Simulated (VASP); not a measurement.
Here is a VASP 6.6.1 calculation.

INCAR

```
SYSTEM = Na
ALGO     = Normal         ! electronic algorithm
EDIFF    = 1E-7           ! SCF threshold, eV
ENCUT    = 520            ! plane-wave cutoff, eV
GGA      = PE             ! functional
ISIF     = 2              ! what is computed and relaxed
ISMEAR   = -1             ! smearing method
LASPH    = .True.         ! aspherical terms in the spheres
LCHARG   = .False.        ! write CHGCAR
LREAL    = .False.        ! projectors in reciprocal space
LWAVE    = .False.        ! write WAVECAR
NBANDS   = 22             ! bands
NELM     = 80             ! most SCF steps
PREC     = Accurate       ! precision mode
SIGMA    = 0.1            ! smearing width, eV
```

KPOINTS

```
k-points
0
Gamma
  11 11 3
  0 0 0
```

Contents of POSCAR:

```
Na
1.0
    3.5928886713      0.0000000000      0.0000000000
   -1.7964443357      3.1115328623      0.0000000000
    0.0000000000      0.0000000000     11.6716386281
Na
4
Direct
    0.0000000000      0.0000000000      1.0000000000
    0.0000000000      0.0000000000      0.5000000000
    0.3333333333      0.6666666667      0.2500000000
    0.6666666667      0.3333333333      0.7500000000
```

Potentials or basis: VASP PAW PBE potentials, release 64 (Na_pv).

Launch:

```console
$ cat potpaw_PBE.64/Na_pv/POTCAR > POTCAR
$ mpirun -np 1 vasp_std > vasp.out
```

**Question.** Predict the pressure.

**Answer.** 1.3 GPa.

**Question.** Estimate the band gap on the k mesh.

**Answer.** Zero (bands 14 and 15 overlap by 3.68 eV).

Stress tensor (GPa, compression positive):
```
1.18 0.00 0.00
0.00 1.18 0.00
0.00 0.00 1.46
```

Cost: the PBE single point behind this (4 atoms in its input) took 30 s (wall time) on one MPI rank of Intel Xeon 6975P-C (Granite Rapids). The host was shared, so the time is rough.
